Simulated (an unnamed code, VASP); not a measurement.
Two plane-wave programs on Rh3I

```
Rh I
1.0
     4.29381    0.00000    0.00000
     0.00000    4.29381    0.00000
     0.00000    0.00000    4.29381
Rh I
3 1
Direct
  0.00000 0.50000 0.50000
  0.50000 0.00000 0.50000
  0.50000 0.50000 0.00000
  0.00000 0.00000 0.00000
```

Alike in both runs: task relaxation of cell and atoms; functional PBE; k mesh 4 × 4 × 4; occupations gaussian, width 0.1 eV; collinear spin.

```csv
,VASP,unnamed code
version,VASP 6.6.1,unnamed code
potentials or method,"VASP PAW PBE potentials, release 64 (Rh_pv, I), cutoff 600 eV","scalar-relativistic, plane waves, PAW"
valence electrons in the cell,52,68
```

The unnamed code gave:

* gap on the k mesh at the Fermi level, each at its own relaxed structure (eV): none
* net moment per atom (μB): 0.17
* size of the moment on the site where the two differ most (μB): 0.21
* relaxed volume (Å³/atom): 16.28
* relaxed cell length with the largest relative difference (Å): 4.023

Q: What did VASP give for the same quantities?

A: gap on the k mesh at the Fermi level, each at its own relaxed structure (eV): none; net moment per atom (μB): 0.00; size of the moment on the site where the two differ most (μB): 0.00; relaxed volume (Å³/atom): 16.29; relaxed cell length with the largest relative difference (Å): 4.024.

The net moments are unlike, so the other rows may belong to different states. Site moments also hang on the region over which each program counts them. A gap of «none» marks a metal or a gap that the smearing closes. VASP's potentials hold 52 valence electrons a cell and the unnamed code's 68, so a difference there can come from the potentials and not from the codes.

The k mesh is coarse, so the values compare programs but aren't converged. Spin-orbit coupling is off throughout. Noted on VASP's run: the volume moved by over 15 %.

Cost of the runs:

|  | VASP | unnamed code |
| --- | --- | --- |
| wall time | not given | 37 s |
| run on | 1 core | 1 thread |
| processor | Intel Xeon Platinum 8259CL (Skylake/Cascade Lake) | Arm Neoverse V1 |
| launch command | `mpirun -np 1 vasp_std > vasp.out` | `dft run input.yaml --threads 1 --pin off --max-ram 2560MiB --backend cpu --events-out ev --progress --plain --runs-dir out` |

Each time is that of a single run on a host shared with other jobs, which can slow it. The unnamed code's time covers its whole relaxation, of 6 steps. The unnamed code was a development build. These times show the scale of the cost.
